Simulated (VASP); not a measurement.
# HfO2 in VASP: settings compared

Aim: see how the results for HfO2 move with the level of theory and the settings. Levels: PBE, PBE+D4+U, PBEsol, PBEsol+D4+U. Tasks: elastic constants, single point.

All numbers are computed with VASP 6.6.1; they aren't measurements. Logs are shortened: lines on timing, memory, paths and dates and some standing lists are left out, and cuts for length are marked.

### 1 The cell of the first run

The structure is cubic, space group Fm-3m (No. 225). The conventional cell has a = 5.115 Å, b = 5.115 Å, c = 5.115 Å, α = 90.00°, β = 90.00°, γ = 90.00°. Hf (site symmetry m-3m) has 8 O at 2.21 Å within 2.9 Å. O (site symmetry -43m) has 4 Hf at 2.21 Å and 6 O at 2.56 Å within 2.9 Å.

### 2 Elastic constants, PBE

Contents of INCAR:

```
PREC     = Accurate       # precision mode
ENCUT    = 600            # plane-wave cutoff, eV
EDIFF    = 1E-8           # SCF threshold, eV
ISMEAR   = 0              # smearing method
SIGMA    = 0.01           # smearing width, eV
LREAL    = F              # projectors in reciprocal space
LASPH    = T              # aspherical terms in the spheres
NELM     = 120            # most SCF steps
ALGO     = Normal         # electronic algorithm
ISIF     = 3              # what is computed and relaxed
LWAVE    = F              # write WAVECAR
LCHARG   = F              # write CHGCAR
GGA      = PE             # functional
NBANDS   = 18             # bands
IBRION   = 6              # ionic algorithm
NFREE    = 2            
POTIM    = 0.015          # step
NSW      = 1              # ionic steps
GGA_COMPAT= F
```

Contents of KPOINTS:

```
regular mesh
0
Gamma
  6 6 6
```

Contents of POSCAR:

```
HfO2
1.0
    0.0000000000      2.5575000000      2.5575000000
    2.5575000000      0.0000000000      2.5575000000
    2.5575000000      2.5575000000      0.0000000000
Hf O
1 2
Direct
    0.0000000000      0.0000000000      0.0000000000
    0.7500000000      0.7500000000      0.7500000000
    0.2500000000      0.2500000000      0.2500000000
```

Potentials or basis: VASP PAW PBE potentials, release 64 (Hf_pv, O).

Started as:

```console
> cat potpaw_PBE.64/Hf_pv/POTCAR potpaw_PBE.64/O/POTCAR > POTCAR
> mpirun -np 1 vasp_std > vasp.out
```

OUTCAR:

```text
PREC = Accurate
   ENCUT = 600
   EDIFF = 1E-8
   ISMEAR = 0
   LREAL = F
   LASPH = T
   NELM = 120
   ISIF = 3
   GGA = PE
   IBRION = 6
   NFREE = 2
   POTIM = 0.015
   NSW = 1

 ion  position               nearest neighbor table
   1  0.000  0.000  0.000-   2 2.21   2 2.21   2 2.21   2 2.21   3 2.21   3 2.21   3 2.21   3 2.21

   2  0.750  0.750  0.750-   1 2.21   1 2.21   1 2.21   1 2.21
   3  0.250  0.250  0.250-   1 2.21   1 2.21   1 2.21   1 2.21

  LATTYP: Found a face centered cubic cell.
 ALAT       =     5.1150000000

  Lattice vectors:

 A1 = (   0.0000000000,   2.5575000000,   2.5575000000)
 A2 = (   2.5575000000,   0.0000000000,   2.5575000000)
 A3 = (   2.5575000000,   2.5575000000,   0.0000000000)

Analysis of symmetry for initial positions (statically):
=====================================================================
 Subroutine PRICEL returns:
 Original cell was already a primitive cell.

 Routine SETGRP: Setting up the symmetry group for a
 face centered cubic supercell.

 Subroutine GETGRP returns: Found 48 space group operations
 (whereof 48 operations were pure point group operations)
 out of a pool of 48 trial point group operations.

The static configuration has the point symmetry O_h .

Analysis of symmetry for dynamics (positions and initial velocities):
=====================================================================
 Subroutine PRICEL returns:
 Original cell was already a primitive cell.

 Routine SETGRP: Setting up the symmetry group for a
 face centered cubic supercell.

 Subroutine GETGRP returns: Found 48 space group operations
 (whereof 48 operations were pure point group operations)
 out of a pool of 48 trial point group operations.

The dynamic configuration has the point symmetry O_h .

 Subroutine INISYM returns: Found 48 space group operations
 (whereof 48 operations are pure point group operations),
 and found     1 'primitive' translations

----------------------------------------------------------------------------------------

                                     Primitive cell

  volume of cell :      33.4562

  direct lattice vectors                    reciprocal lattice vectors
     0.000000000  2.557500000  2.557500000    -0.195503421  0.195503421  0.195503421
     2.557500000  0.000000000  2.557500000     0.195503421 -0.195503421  0.195503421
     2.557500000  2.557500000  0.000000000     0.195503421  0.195503421 -0.195503421

  length of vectors
     3.616851186  3.616851186  3.616851186     0.338621859  0.338621859  0.338621859

  position of ions in fractional coordinates (direct lattice)
     0.000000000  0.000000000  0.000000000
     0.750000000  0.750000000  0.750000000
     0.250000000  0.250000000  0.250000000

  ion indices of the primitive-cell ions
   primitive index   ion index
                 1           1
                 2           2
                 3           3

----------------------------------------------------------------------------------------

 KPOINTS: regular mesh

[... 101 lines left out ...]

 Free energy of the ion-electron system (eV)
  ---------------------------------------------------
  ext. energy  EPLUGINS =         0.00000000
  ---------------------------------------------------
  free energy    TOTEN  =       -30.23888350 eV

  energy without entropy =      -30.23888350  energy(sigma->0) =      -30.23888350

------------------------ aborting loop because EDIFF is reached ----------------------------------------

  FORCE on cell =-STRESS in cart. coord.  units (eV):
  Direction    XX          YY          ZZ          XY          YZ          ZX
  --------------------------------------------------------------------------------------
  -------------------------------------------------------------------------------------
  Total       -1.3021157     -1.3021157     -1.3021157      0.0000000      0.0000000     -0.0000000
  in kB      -62.3567148    -62.3567148    -62.3567148      0.0000000      0.0000000     -0.0000000
  external PRESSURE =     -62.3567148 kB  Pullay stress =       0.0000000 kB
[... 92 lines left out ...]
  FREE ENERGIE OF THE ION-ELECTRON SYSTEM (eV)
  ---------------------------------------------------
  free  energy   TOTEN  =       -30.2457934806 eV

  energy  without entropy=      -30.2457934806  energy(sigma->0) =      -30.24579348

[... ionic steps 4 to 14 ...]

--------------------------------------- Ionic step       15  -------------------------------------------

 number of electron      21.9999994 magnetization

------------------------ aborting loop because EDIFF is reached ----------------------------------------
[... 69 lines left out ...]
--------------------------------------- Ionic step       17  -------------------------------------------

 number of electron      21.9999994 magnetization

 Free energy of the ion-electron system (eV)
  ---------------------------------------------------
  ext. energy  EPLUGINS =         0.00000000
  ---------------------------------------------------
  free energy    TOTEN  =       -30.23777254 eV

  energy without entropy =      -30.23777254  energy(sigma->0) =      -30.23777254

 E-fermi :   4.1172     XC(G=0): -11.6969

 val. band max:        4.0530205404   @ k =   0.0000   0.5000   0.5000
 cond. band min:       7.7832902550   @ k =   0.0000   0.5000   0.5000
 fundamental gap:      3.7302697146
 Fermi energy:         4.1171556218

 k-point     1 :       0.0000    0.0000    0.0000
  band No.  band energies     occupation
      1     -25.7594      2.00000
      2     -25.7568      2.00000
      3     -25.7541      2.00000
      4     -14.5151      2.00000
      5     -11.6142      2.00000
      6      -1.1453      2.00000
[... 481 lines left out ...]
      5     -12.4484      2.00000
      6      -0.5353      2.00000
[... 10 lines left out ...]
     17      14.3126      0.00000
     18      16.5058      0.00000

 [... further k-points ...]

------------------------ aborting loop because EDIFF is reached ----------------------------------------

  FORCE on cell =-STRESS in cart. coord.  units (eV):
  Direction    XX          YY          ZZ          XY          YZ          ZX
  --------------------------------------------------------------------------------------
  -------------------------------------------------------------------------------------
  Total       -1.2956926     -1.3003335     -1.3003335      0.0000000     -0.0836970      0.0000000
  in kB      -62.0491209    -62.2713684    -62.2713684      0.0000000     -4.0081484      0.0000000
  external PRESSURE =     -62.1972859 kB  Pullay stress =       0.0000000 kB
[... 18 lines left out ...]
  FREE ENERGIE OF THE ION-ELECTRON SYSTEM (eV)
  ---------------------------------------------------
  free  energy   TOTEN  =       -30.2377725447 eV

  energy  without entropy=      -30.2377725447  energy(sigma->0) =      -30.23777254

 INTERNAL STRAIN TENSORS FROM STRAINED CELLS
 ============================================

 INTERNAL STRAIN TENSOR FOR ION    1 for displacements in x,y,z  (eV/Angst):
          X           Y           Z          XY          YZ          ZX
  --------------------------------------------------------------------------------
  x    -0.00000     0.00000     0.00000     0.00000    -0.00000    -0.00000
  y    -0.00000     0.00000    -0.00000    -0.00000     0.00000     0.00000
  z     0.00000     0.00000     0.00000    -0.00000     0.00000    -0.00000

 INTERNAL STRAIN TENSORS FROM DISPLACED ATOMS
 ============================================

 INTERNAL STRAIN TENSOR FOR ION    1 for displacements in x,y,z  (eV/Angst):
          X           Y           Z          XY          YZ          ZX
  --------------------------------------------------------------------------------
  x     0.00000     0.00000     0.00000     0.00000     0.00000     0.00000
  y     0.00000     0.00000     0.00000     0.00000     0.00000     0.00000
  z     0.00000     0.00000     0.00000     0.00000     0.00000     0.00000

 INTERNAL STRAIN TENSOR FOR ION    3 for displacements in x,y,z  (eV/Angst):
          X           Y           Z          XY          YZ          ZX
  --------------------------------------------------------------------------------
  x     0.00000     0.00000     0.00000     0.00000    -5.57318     0.00000
  y     0.00000     0.00000     0.00000     0.00000     0.00000    -5.57318
  z     0.00000     0.00000     0.00000    -5.57318     0.00000     0.00000

 Eigenvectors and eigenvalues of the dynamical matrix
 ----------------------------------------------------

   1 f  =   16.510326 THz   103.737437 2PiTHz  550.725190 cm-1    68.281190 meV
             X         Y         Z           dx          dy          dz
      0.000000  0.000000  0.000000    -0.000000    0.000000    0.000000
      3.836250  3.836250  3.836250    -0.121552    0.696581   -0.000000
      1.278750  1.278750  1.278750     0.121552   -0.696581    0.000000
[... 43 lines left out ...]
   9 f/i=    0.003756 THz     0.023599 2PiTHz    0.125285 cm-1     0.015533 meV
             X         Y         Z           dx          dy          dz
      0.000000  0.000000  0.000000    -0.697711   -0.459479   -0.386774
      3.836250  3.836250  3.836250    -0.209266   -0.137812   -0.116006
      1.278750  1.278750  1.278750    -0.209266   -0.137812   -0.116006

--------------------------------------------------------------------------------------------------------

 ELASTIC MODULI CONTR FROM IONIC RELAXATION (kBar)
 Direction    XX          YY          ZZ          XY          YZ          ZX
 --------------------------------------------------------------------------------
 XX          -0.0000     -0.0000     -0.0000      0.0000      0.0000      0.0000
 YY          -0.0000     -0.0000     -0.0000      0.0000      0.0000      0.0000
 ZZ          -0.0000     -0.0000     -0.0000     -0.0000      0.0000      0.0000
 XY           0.0000      0.0000     -0.0000   -166.7017      0.0000      0.0000
 YZ           0.0000      0.0000      0.0000      0.0000   -166.7017     -0.0000
 ZX           0.0000      0.0000      0.0000      0.0000     -0.0000   -166.7017
 --------------------------------------------------------------------------------

 TOTAL ELASTIC MODULI (kBar)
 Direction    XX          YY          ZZ          XY          YZ          ZX
 --------------------------------------------------------------------------------
 XX        5323.3239    802.8712    802.8712      0.0000      0.0000      0.0000
 YY         802.8712   5323.3239    802.8712      0.0000      0.0000      0.0000
 ZZ         802.8712    802.8712   5323.3239      0.0000      0.0000      0.0000
 XY           0.0000      0.0000      0.0000    612.3500      0.0000      0.0000
 YZ           0.0000      0.0000      0.0000      0.0000    612.3500     -0.0000
 ZX           0.0000      0.0000      0.0000      0.0000     -0.0000    612.3500
 --------------------------------------------------------------------------------
```

Run time: 4.1 min. Hardware: 1 thread of Intel Xeon 6975P-C (Granite Rapids), shared host; peak memory 0.25 GiB.

Results:

* Elastic constants C11, C12, C44: 526, 74, 61 GPa
* Voigt bulk modulus: 225 GPa
* Highest phonon frequency at Γ, LO-TO splitting left out: 551 cm⁻¹

Phonon frequencies in cm⁻¹ (negative: imaginary):
```tsv
q point	frequencies
(0.000, 0.000, 0.000)	0 0 0 197 197 197 551 551 551
```

Elastic tensor in Voigt notation (GPa, in the Cartesian axes of the cell as first typed):
```
526  74  74   0   0   0
 74 526  74   0   0   0
 74  74 526   0   0   0
  0   0   0  61   0   0
  0   0   0   0  61   0
  0   0   0   0   0  61
```

Clamped-ion elastic tensor (GPa):
```
526  74  74   0   0   0
 74 526  74   0   0   0
 74  74 526   0   0   0
  0   0   0  78   0   0
  0   0   0   0  78   0
  0   0   0   0   0  78
```

Note on the elastic constants: the cell is under a tension of 6.2 GPa (a pressure of −6.2 GPa), the mean of the first three numbers on the first "in kB" line of OUTCAR. By convention, VASP's IBRION = 6 tables give the curvature of the energy in logarithmic strain, while the moduli and stability follow from the slopes of stress against strain. In a stressed cell the two differ by the pressure in the nine constants of the upper-left block (C11, C12, …, C33). So 6.2 GPa was taken from those nine, and the others, such as C44, are unchanged. That makes C11 526 GPa in place of 532, and the Voigt bulk modulus 225 GPa in place of 231. The table in the OUTCAR excerpt is as VASP printed it.

Caveat: the cell is under stress, which shifts elastic constants; spin-orbit coupling is left out, which moves the levels of the heavy elements.

### 3 Single point, PBE+D4+U, collinear spin, zero start (the cell strained at random)

Contents of INCAR:

```
SYSTEM = HfO2
PREC = Accurate
ENCUT = 520
EDIFF = 1E-6
ISMEAR = -1
SIGMA = 0.1
LREAL = .False.
LASPH = .True.
NELM = 150
ALGO = Normal
ISIF = 2
LWAVE = .False.
LCHARG = .True.
ISPIN = 2
MAGMOM = 0 0 0
LORBIT = 11
LMAXMIX = 4
LDAU = .True.
LDAUTYPE = 2
LDAUL = 2 -1
LDAUU = 3.5 0
LDAUJ = 0 0
LDAUPRINT = 1
GGA = PE
IVDW = 13
LELF = .True.
LVHAR = .True.
NBANDS = 22
```

Contents of KPOINTS:

```
Automatic mesh
0
Gamma
  7 7 7
  0 0 0
```

Contents of POSCAR:

```
HfO2
1.0
    0.0449250000      2.5608900000      2.5949780000
    2.5960040000      0.0499640000      2.5899380000
    2.5953180000      2.5551650000      0.0506490000
Hf O
1 2
Direct
    0.0000000000      0.0000000000      0.0000000000
    0.7506683498      0.7513434951      0.7513614309
    0.2493316502      0.2486565049      0.2486385691
```

Potentials or basis: VASP PAW PBE potentials, release 64 (Hf_pv, O).

Started as:

```console
> cat potpaw_PBE.64/Hf_pv/POTCAR potpaw_PBE.64/O/POTCAR > POTCAR
> mpirun -np 1 vasp_std > vasp.out
```

It took 3.8 min on 1 thread of Intel Xeon Platinum 8488C (Sapphire Rapids), shared host; peak memory 0.3 GiB.

The run converged. Its results:

```
Free energy                                           : -28.8733 eV
Pressure                                              : 0.2 GPa
Largest force                                         : 0.016 eV/Å
Band gap on the k mesh                                : 4.24 eV (least direct gap 4.40 eV)
Net moment                                            : 0.00 μB per cell
Valence electrons inside the program's atomic spheres : Hf 8.06; O 5.12
Dispersion energy per atom                            : -0.189 eV
```

Forces in eV/Å, atoms in the order of the input:
```
Hf   0.000  0.000  0.000
O    0.010  0.009  0.008
O   -0.010 -0.009 -0.008
```

Stress tensor (GPa, compression positive):
```
-2.52 -1.26 -1.30
-1.26  4.55 -1.60
-1.30 -1.60 -1.45
```

Levels at points of the mesh, in eV from the valence-band top:
Spin up:
```
           k point  band 9  band 10  band 11  band 12  band 13  band 14
(0.00, 0.00, 0.00)   -0.72    -0.67    -0.49     4.54     4.67     5.46
```
Spin down:
```
           k point  band 9  band 10  band 11  band 12  band 13  band 14
(0.00, 0.00, 0.00)   -0.72    -0.67    -0.49     4.54     4.67     5.46
```

Eigenvalues of the final occupation matrices:
```csv
site,spin,trace,eigenvalues
site 1 d,1,0.62,0.05 0.05 0.16 0.17 0.18
site 1 d,2,0.62,0.05 0.05 0.16 0.17 0.18
```

Caveat: the cell differs from its parent crystal (the cell strained at random); spin-orbit coupling is left out, which moves the levels of the heavy elements; an odd mesh through Γ misses points on the zone boundary, where band edges can lie.

### 4 Single point, PBEsol

Contents of POSCAR:

```
HfO2
1.0
    0.0000000000      2.5575000000      2.5575000000
    2.5575000000      0.0000000000      2.5575000000
    2.5575000000      2.5575000000      0.0000000000
Hf O
1 2
Direct
    0.0000000000      0.0000000000      0.0000000000
    0.7500000000      0.7500000000      0.7500000000
    0.2500000000      0.2500000000      0.2500000000
```

Contents of INCAR.step1:

```
ALGO = Normal
EDIFF = 1E-7
ENCUT = 520
GGA = PS
ISIF = 2
ISMEAR = -1
LASPH = True
LCHARG = True
LMAXMIX = 4
LREAL = False
LWAVE = False
NBANDS = 18
NELM = 60
PREC = Accurate
SIGMA = 0.05
```

Contents of KPOINTS.step1:

```
k-points
0
Gamma
  9 9 9
```

Contents of INCAR.step2:

```
ALGO = Normal
EDIFF = 1E-7
ENCUT = 520
GGA = PS
ICHARG = 11
ISIF = 2
ISMEAR = -5
LASPH = True
LCHARG = False
LMAXMIX = 4
LORBIT = 10
LREAL = False
LWAVE = False
NEDOS = 1001
NELM = 60
PREC = Accurate
SIGMA = 0.05
```

Contents of KPOINTS.step2:

```
k-points
0
Gamma
  14 14 14
```

Started as:

```console
> cat potpaw_PBE.64/Hf_pv/POTCAR potpaw_PBE.64/O/POTCAR > POTCAR
> cp INCAR.step1 INCAR
> cp KPOINTS.step1 KPOINTS
> mpirun -np 1 vasp_std > vasp.out
> cp INCAR.step2 INCAR
> cp KPOINTS.step2 KPOINTS
> mpirun -np 1 vasp_std > vasp.out
```

It took 83 s on 1 thread of Intel Xeon 8259CL, shared host; peak memory 0.19 GiB.

Results (log left out):

```yaml
Valence_electrons_inside_the_program's_atomic_spheres: Hf 8.18; O 5.07
```

Levels at points of the mesh, in eV from the valence-band top:
```
           k point  band 9  band 10  band 11  band 12  band 13  band 14
(0.00, 0.00, 0.00)   -0.60    -0.60    -0.60     3.72     3.72     5.44
(0.50, 0.00, 0.00)   -2.72    -1.82    -1.82     4.43     4.43     6.71
(0.50, 0.50, 0.00)   -1.50    -1.50     0.00     3.60     5.29     6.36
```

Caveat: the PAW data sets were made with another functional, which shifts forces and pressure a little; spin-orbit coupling is left out, which moves the levels of the heavy elements.

### 5 Single point, PBEsol+D4+U, non-collinear spin, zero start, spin-orbit coupling

Contents of INCAR:

```
SYSTEM = HfO2
PREC = Accurate ; ENCUT = 600
EDIFF = 1E-6 ; ISMEAR = 1
SIGMA = 0.15 ; LREAL = .False.
LASPH = .True. ; NELM = 200
ALGO = Normal ; ISIF = 2
LWAVE = .False. ; LCHARG = .False.
MAGMOM = 0 0 0 0 0 0 0 0 0 ; LORBIT = 11
LSORBIT = .True. ; GGA_COMPAT = .False.
LORBMOM = .True. ; LMAXMIX = 4
LDAU = .True. ; LDAUTYPE = 2
LDAUL = 2 -1 ; LDAUU = 7 0
LDAUJ = 0 0 ; LDAUPRINT = 1
GGA = PS ; IVDW = 13
NBANDS = 35 ; ISYM = -1
KPAR = 4
```

Contents of KPOINTS:

```
Automatic mesh
0
Gamma
  7 7 7
  0.5 0.5 0.5
```

POSCAR is that of step 4.

Started as:

```console
> cat potpaw_PBE.64/Hf_pv/POTCAR potpaw_PBE.64/O/POTCAR > POTCAR
> mpirun -np 4 vasp_ncl > vasp.out
```

It took 3.1 min on 4 MPI ranks of Intel Xeon 6975P-C (Granite Rapids), shared host; peak memory 0.77 GiB.

It converged, with:

- Free energy: -28.8015 eV
- Pressure: 3.8 GPa
- Net moment: 0.00 μB per cell
- Valence electrons inside the program's atomic spheres: Hf 8.06; O 5.12
- Dispersion energy per atom: -0.108 eV

Moments on the atoms (μB; x, y, z):
```
Hf  0.00 0.00 0.00
O   0.00 0.00 0.00
O   0.00 0.00 0.00
```

Caveat: the cell stands under pressure; the PAW data sets were made with another functional, which shifts forces and pressure a little. The state reached can hang on the start; a lower one may exist.

### 6 Summary

| task | level | spin | U | cell | k mesh | cutoff (eV) | smearing | ions in elastic constants | k mesh for the DOS | occupations for the DOS | pressure (GPa) | moment (μB) |
| --- | --- | --- | --- | --- | --- | --- | --- | --- | --- | --- | --- | --- |
| elastic constants | PBE | off | - | a = 3.617 Å, angles 60.0°, 3 atoms | 6 × 6 × 6 | 600 | gaussian 0.01 eV | relaxed | - | - | - | - |
| single point | PBE+D4+U | collinear, zero start | Hf d U = 3.5 eV | a = 3.646, b = 3.667, c = 3.642 Å, angles 58.4, 59.2, 58.6°, 3 atoms | 7 × 7 × 7 | 520 | fermi-dirac 0.1 eV | - | - | - | 0.2 | 0.00 |
| single point | PBEsol | off | - | a = 3.617 Å, angles 60.0°, 3 atoms | 9 × 9 × 9 | 520 | fermi-dirac 0.05 eV | - | 14 × 14 × 14 | tetrahedron | - | - |
| single point | PBEsol+D4+U | non-collinear, zero start, SOC | Hf d U = 7.0 eV | a = 3.617 Å, angles 60.0°, 3 atoms | 7 × 7 × 7, shifted | 600 | methfessel-paxton 0.15 eV | - | - | - | 3.8 | 0.00 |

Alike in all rows: potentials or basis VASP PAW PBE potentials, release 64 (Hf_pv, O).

Caveats: spin-orbit coupling is left out, which moves the levels of the heavy elements (at least some runs); the PAW data sets were made with another functional, which shifts forces and pressure a little (at least some runs); the cell is under stress, which shifts elastic constants (at least some runs); an odd mesh through Γ misses points on the zone boundary, where band edges can lie (at least some runs); the cell stands under pressure (at least some runs).

Total energies depend on the potentials used, so only differences within one code and one set of settings carry meaning.
